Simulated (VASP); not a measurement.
# C (R-3m) in VASP: single point with PBEsol

Aim: the single point of C with PBEsol.

Program: VASP 6.6.1. These are calculated values, not measurements. Logs are shortened: lines on timing, memory, paths and dates and some standing lists are left out, and cuts for length are marked.

### Step 1. The cell of the first run

It takes space group R-3m (No. 166, trigonal). The conventional cell has a = 2.507 Å, b = 2.507 Å, c = 31.878 Å, α = 90.00°, β = 90.00°, γ = 120.00°. Within 2.1 Å of C (site symmetry 3m) lie 4 C at 1.54 to 1.58 Å. Within 2.1 Å of C (site symmetry 3m) lie 4 C at 1.54 to 1.58 Å. C (site symmetry 3m) has 4 C at 1.54 to 1.58 Å within 2.1 Å. Within 2.1 Å of C (site symmetry 3m) lie 4 C at 1.54 to 1.61 Å. C (site symmetry 3m) has 4 C at 1.54 to 1.61 Å within 2.1 Å.

### Step 2. Single point, PBEsol (strain +0.0300 x Voigt [0, 0, 1, 0, 0, 0])

INCAR reads:

```
SYSTEM = C
PREC     = Accurate       ! precision mode
ENCUT    = 800            ! plane-wave cutoff, eV
EDIFF    = 1E-6           ! SCF threshold, eV
ISMEAR   = 0              ! smearing method
SIGMA    = 0.05           ! smearing width, eV
LREAL    = .FALSE.        ! projectors in reciprocal space
LASPH    = .TRUE.         ! aspherical terms in the spheres
NELM     = 120            ! most SCF steps
ALGO     = Normal         ! electronic algorithm
ISIF     = 2              ! what is computed and relaxed
LWAVE    = .FALSE.        ! write WAVECAR
LCHARG   = .TRUE.         ! write CHGCAR
GGA      = PS             ! functional
LVHAR    = .TRUE.       
NBANDS   = 31             ! bands
GGA_COMPAT= .FALSE.      
KPAR     = 8
```

KPOINTS reads:

```
Automatic mesh
0
G
  12 12 12
  0 0 0
```

POSCAR reads:

```
C
1.0
    1.2534231687      0.7236642039     10.6260756997
   -1.2534231687      0.7236642039     10.6260756997
    0.0000000000     -1.4473284077     10.6260756997
C
10
Direct
    0.0248215789      0.0248215789      0.0248215789
    0.9751784211      0.9751784211      0.9751784211
    0.1086886328      0.1086886328      0.1086886328
    0.8913113672      0.8913113672      0.8913113672
    0.1583653670      0.1583653670      0.1583653670
    0.8416346330      0.8416346330      0.8416346330
    0.3748636560      0.3748636560      0.3748636560
    0.6251363440      0.6251363440      0.6251363440
    0.4253184939      0.4253184939      0.4253184939
    0.5746815061      0.5746815061      0.5746815061
```

Potentials or basis: VASP PAW PBE potentials, release 64 (C).

Launch:

```console
$ cat potpaw_PBE.64/C/POTCAR > POTCAR
$ mpirun -np 8 vasp_std > vasp.out
```

OUTCAR:

```text
SYSTEM = C
   PREC = Accurate
   ENCUT = 800
   EDIFF = 1E-6
   ISMEAR = 0
   LREAL = .FALSE.
   LASPH = .TRUE.
   NELM = 120
   ISIF = 2
   GGA = PS

 ion  position               nearest neighbor table
   1  0.025  0.025  0.025-   7 1.54   7 1.54   7 1.54   2 1.58
   2  0.975  0.975  0.975-   8 1.54   8 1.54   8 1.54   1 1.58
   3  0.109  0.109  0.109-   9 1.54   9 1.54   9 1.54   5 1.58
   4  0.891  0.891  0.891-  10 1.54  10 1.54  10 1.54   6 1.58
   5  0.158  0.158  0.158-   6 1.54   6 1.54   6 1.54   3 1.58
   6  0.842  0.842  0.842-   5 1.54   5 1.54   5 1.54   4 1.58
   7  0.375  0.375  0.375-   1 1.54   1 1.54   1 1.54   9 1.61
   8  0.625  0.625  0.625-   2 1.54   2 1.54   2 1.54  10 1.61
   9  0.425  0.425  0.425-   3 1.54   3 1.54   3 1.54   7 1.61
  10  0.575  0.575  0.575-   4 1.54   4 1.54   4 1.54   8 1.61

  LATTYP: Found a trigonal (rhomboedric) cell.
 ALAT       =    10.7241896801
 COS(alpha) =     0.9726790084

  Lattice vectors:

 A1 = (   1.2534231687,   0.7236642039,  10.6260756997)
 A2 = (  -1.2534231687,   0.7236642039,  10.6260756997)
 A3 = (   0.0000000000,  -1.4473284077,  10.6260756997)

Analysis of symmetry for initial positions (statically):
=====================================================================
 Subroutine PRICEL returns:
 Original cell was already a primitive cell.

 Routine SETGRP: Setting up the symmetry group for a
 trigonal (rhombohedral) supercell.

 Subroutine GETGRP returns: Found 12 space group operations
 (whereof 12 operations were pure point group operations)
 out of a pool of 12 trial point group operations.

The static configuration has the point symmetry D_3d.

Analysis of symmetry for dynamics (positions and initial velocities):
=====================================================================
 Subroutine PRICEL returns:
 Original cell was already a primitive cell.

 Routine SETGRP: Setting up the symmetry group for a
 trigonal (rhombohedral) supercell.

 Subroutine GETGRP returns: Found 12 space group operations
 (whereof 12 operations were pure point group operations)
 out of a pool of 12 trial point group operations.

The dynamic configuration has the point symmetry D_3d.

 Subroutine INISYM returns: Found 12 space group operations
 (whereof 12 operations are pure point group operations),
 and found     1 'primitive' translations

----------------------------------------------------------------------------------------

                                     Primitive cell

  volume of cell :      57.8308

  direct lattice vectors                    reciprocal lattice vectors
     1.253423169  0.723664204 10.626075700     0.398907578  0.230309397  0.031369373
    -1.253423169  0.723664204 10.626075700    -0.398907578  0.230309397  0.031369373
     0.000000000 -1.447328408 10.626075700     0.000000000 -0.460618795  0.031369373

  length of vectors
    10.724189680 10.724189680 10.724189680     0.461685728  0.461685728  0.461685728

  position of ions in fractional coordinates (direct lattice)
     0.024821579  0.024821579  0.024821579
     0.975178421  0.975178421  0.975178421
     0.108688633  0.108688633  0.108688633
     0.891311367  0.891311367  0.891311367
     0.158365367  0.158365367  0.158365367
     0.841634633  0.841634633  0.841634633
     0.374863656  0.374863656  0.374863656
     0.625136344  0.625136344  0.625136344
     0.425318494  0.425318494  0.425318494
     0.574681506  0.574681506  0.574681506

  ion indices of the primitive-cell ions
   primitive index   ion index
                 1           1
                 2           2
                 3           3
                 4           4
                 5           5
                 6           6
                 7           7
                 8           8
                 9           9
                10          10

----------------------------------------------------------------------------------------

 KPOINTS: Automatic mesh

Automatic generation of k-mesh.
 Grid dimensions read from file:
 generate k-points for:   12   12   12

 Generating k-lattice:

  Cartesian coordinates                     Fractional coordinates (reciprocal lattice)
     0.033242298  0.019192450  0.002614114     0.083333333  0.000000000  0.000000000
    -0.033242298  0.019192450  0.002614114     0.000000000  0.083333333  0.000000000
     0.000000000 -0.038384900  0.002614114     0.000000000  0.000000000  0.083333333

  Length of vectors
     0.038473811  0.038473811  0.038473811

  Shift w.r.t. Gamma in fractional coordinates (k-lattice)
     0.000000000  0.000000000  0.000000000

 Subroutine IBZKPT returns following result:
 ===========================================

 Found    189 irreducible k-points:

 Following reciprocal coordinates:
            Coordinates               Weight
  0.000000  0.000000  0.000000      1.000000
  0.083333 -0.000000  0.000000      6.000000
  0.166667 -0.000000  0.000000      6.000000
  0.250000 -0.000000 -0.000000      6.000000
  0.333333 -0.000000 -0.000000      6.000000
  0.416667  0.000000  0.000000      6.000000
[... 16 lines left out ...]
  0.500000  0.166667 -0.000000     12.000000
 -0.416667  0.166667 -0.000000     12.000000
 [... further k-points ...]
   k-points           NKPTS =    189   k-points in BZ     NKDIM =    189   number of bands    NBANDS=     31
   number of dos      NEDOS =    301   number of ions     NIONS =     10
   total plane-waves  NPLWV = ******
   dimension x,y,z NGX =   100 NGY =  100 NGZ =  100
   dimension x,y,z NGXF=   200 NGYF=  200 NGZF=  200
   ions per type =              10
   NGX,Y,Z   is equivalent  to a cutoff of  15.50, 15.50, 15.50 a.u.
   NGXF,Y,Z  is equivalent  to a cutoff of  31.00, 31.00, 31.00 a.u.
 SYSTEM =  C
   PREC   = accura    normal or accurate (medium, high low for compatibility)
   ISTART =      0    job   : 0-new  1-cont  2-samecut
   ICHARG =      2    charge: 1-file 2-atom 10-const
   ISPIN  =      1    spin polarized calculation?
   LNONCOLLINEAR =      F non collinear calculations
   LSORBIT =      F    spin-orbit coupling
   LASPH  =      T    aspherical Exc in radial PAW
   ENCUT  =  800.0 eV  58.80 Ry    7.67 a.u.  24.73 24.73 24.73*2*pi/ulx,y,z
   NELM   =    120;   NELMIN=  2; NELMDL= -5     # of ELM steps
   EDIFF  = 0.1E-05   stopping-criterion for ELM
   LREAL  =      F    real-space projection
   EDIFFG = 0.1E-04   stopping-criterion for IOM
   NSW    =      0    number of steps for IOM
   IBRION =     -1    ionic relax: 0-MD 1-quasi-New 2-CG
   NFREE  =      0    steps in history (QN), initial steepest desc. (CG)
   ISIF   =      2    stress and relaxation
   ISYM   =      2    0-nonsym 1-usesym 2-fastsym
   POTIM  = 0.5000    time-step for ionic-motion
   TEBEG  =    0.0;   TEEND  =   0.0 temperature during run
   PSTRESS=    0.0 pullay stress
   NELECT =      40.0000    total number of electrons
   NUPDOWN=      -1.0000    fix difference up-down
   EMIN   =  10.00;   EMAX   =-10.00  energy-range for DOS
   EFERMI =   0.00;   METHOD = LEGACY
   ISMEAR =     0;   SIGMA  =   0.05  broadening in eV -4-tet -1-fermi 0-gaus
   EFERMI_NEDOS =   21; number of points for ismear=-14 and -15
   IALGO  =     38    algorithm
   IMIX   =      4    mixing-type and parameters
     AMIX     =   0.40;   BMIX     =  1.00
     AMIX_MAG =   1.60;   BMIX_MAG =  1.00
  volume/ion in A,a.u.               =       5.78        39.03
  Fermi-wavevector in a.u.,A,eV,Ry     =   1.447800  2.735945 28.519501  2.096124
  Thomas-Fermi vector in A             =   2.565713
   LORBIT       =      0    0 simple, 1 ext, 2 COOP (PROOUT), +10 PAW based schemes
   GGA     = PS    functional components
   LHFCALC =     F    Hartree Fock is set to
   AEXX    =    0.0000 exact exchange contribution
   IVDW    =     0    specifies the selected vdW correction
   LEPSILON=     F    determine dielectric tensor
   LRPA    =     F    only Hartree local field effects (RPA)
 non-spin polarized calculation
 Gauss-broadening in eV      SIGMA  =   0.05
  energy-cutoff  :      800.00
  volume of cell :       57.83
 maximum number of plane-waves:      2996
   NGX = 49   NGY = 49   NGZ = 49

 number of electron      40.0000001 magnetization

 Free energy of the ion-electron system (eV)
  ---------------------------------------------------
  ext. energy  EPLUGINS =         0.00000000
  ---------------------------------------------------
  free energy    TOTEN  =       -96.06861342 eV

  energy without entropy =      -96.06861342  energy(sigma->0) =      -96.06861342

 E-fermi :   9.8047     XC(G=0): -13.3360

 val. band max:        9.5303690807   @ k =   0.0000   0.0000   0.0000
 cond. band min:      13.9665006962   @ k =  -0.3333  -0.3333   0.0833
 fundamental gap:      4.4361316155
 Fermi energy:         9.8047226772

 k-point     1 :       0.0000    0.0000    0.0000
  band No.  band energies     occupation
      1     -11.8516      2.00000
      2     -10.8574      2.00000
      3     -10.7802      2.00000
      4      -7.9058      2.00000
      5      -7.8886      2.00000
      6      -2.1024      2.00000
[... 23 lines left out ...]
     30      18.0604      0.00000
     31      18.0619      0.00000

 k-point     2 :       0.0833   -0.0000    0.0000
  band No.  band energies     occupation
      1     -11.6774      2.00000
      2     -10.7149      2.00000
      3     -10.5779      2.00000
      4      -7.8314      2.00000
      5      -7.6362      2.00000
      6      -2.0821      2.00000
[... 23 lines left out ...]
     30      18.0103      0.00000
     31      18.4495      0.00000

 k-point     3 :       0.1667   -0.0000    0.0000
  band No.  band energies     occupation
      1     -11.1565      2.00000
      2     -10.2499      2.00000
      3     -10.0124      2.00000
      4      -7.4377      2.00000
      5      -7.0549      2.00000
      6      -1.7772      2.00000
[... 703 lines left out ...]
     30      19.7002      0.00000
     31      20.0361      0.00000

 k-point    24 :      -0.4167    0.1667   -0.0000
  band No.  band energies     occupation
      1      -5.8164      2.00000
      2      -5.4742      2.00000
      3      -5.1121      2.00000
      4      -4.2290      2.00000
      5      -4.0287      2.00000
      6      -3.2703      2.00000
[... 23 lines left out ...]
     30      19.9036      0.00000
     31      19.9953      0.00000

 [... further k-points ...]

------------------------ aborting loop because EDIFF is reached ----------------------------------------

  FORCE on cell =-STRESS in cart. coord.  units (eV):
  Direction    XX          YY          ZZ          XY          YZ          ZX
  --------------------------------------------------------------------------------------
  -------------------------------------------------------------------------------------
  Total       -0.2858207     -0.2858207    -12.2201991      0.0000000     -0.0000000      0.0000000
  in kB       -7.9185433     -7.9185433   -338.5555205      0.0000000     -0.0000000      0.0000000
  external PRESSURE =    -118.1308690 kB  Pullay stress =       0.0000000 kB

 VOLUME and BASIS-vectors are now :
 -----------------------------------------------------------------------------
  energy-cutoff  :      800.00
  volume of cell :       57.83
      direct lattice vectors                 reciprocal lattice vectors
     1.253423169  0.723664204 10.626075700     0.398907578  0.230309397  0.031369373
    -1.253423169  0.723664204 10.626075700    -0.398907578  0.230309397  0.031369373
     0.000000000 -1.447328408 10.626075700     0.000000000 -0.460618795  0.031369373

 POSITION                                       TOTAL-FORCE (eV/Angst)
 -----------------------------------------------------------------------------------
      0.00000      0.00000      0.79127         0.000000      0.000000      0.027917
      0.00000      0.00000     31.08696         0.000000     -0.000000     -0.027917
      0.00000      0.00000      3.46480         0.000000     -0.000000     -0.033136
      0.00000      0.00000     28.41343         0.000000      0.000000      0.033136
      0.00000      0.00000      5.04841         0.000000     -0.000000     -0.031209
      0.00000      0.00000     26.82982         0.000000      0.000000      0.031209
      0.00000      0.00000     11.94999         0.000000     -0.000000     -0.009416
      0.00000      0.00000     19.92824         0.000000      0.000000      0.009416
      0.00000      0.00000     13.55840         0.000000      0.000000      0.006093
      0.00000      0.00000     18.31983         0.000000     -0.000000     -0.006093
 -----------------------------------------------------------------------------------
    total drift:                                0.000000      0.000000      0.000000

  FREE ENERGIE OF THE ION-ELECTRON SYSTEM (eV)
  ---------------------------------------------------
  free  energy   TOTEN  =       -96.0686134190 eV

  energy  without entropy=      -96.0686134190  energy(sigma->0) =      -96.06861342
```

It took 16 min on 8 MPI ranks of Intel Xeon 6975P-C (Granite Rapids), shared host; peak memory 1.9 GiB.

What came out:

```yaml
Free_energy: -96.0686 eV
Pressure: -11.8 GPa
Largest_force: 0.033 eV/Å
Band_gap_on_the_k_mesh: 4.44 eV (least direct gap 4.67 eV)
```

Forces in eV/Å, atoms in the order of the input:
```
C    0.000  0.000  0.028
C    0.000  0.000 -0.028
C    0.000  0.000 -0.033
C    0.000  0.000  0.033
C    0.000  0.000 -0.031
C    0.000  0.000  0.031
C    0.000  0.000 -0.009
C    0.000  0.000  0.009
C    0.000  0.000  0.006
C    0.000  0.000 -0.006
```

Stress tensor (GPa, compression positive):
```
 -0.79   0.00   0.00
  0.00  -0.79   0.00
  0.00   0.00 -33.86
```

Caveat: the cell differs from its parent crystal (strain +0.0300 x Voigt [0, 0, 1, 0, 0, 0]); the stress differs along the axes, from -34 to -1 GPa; the PAW data sets were made with another functional, which shifts forces and pressure a little. A k mesh can miss the band edges.
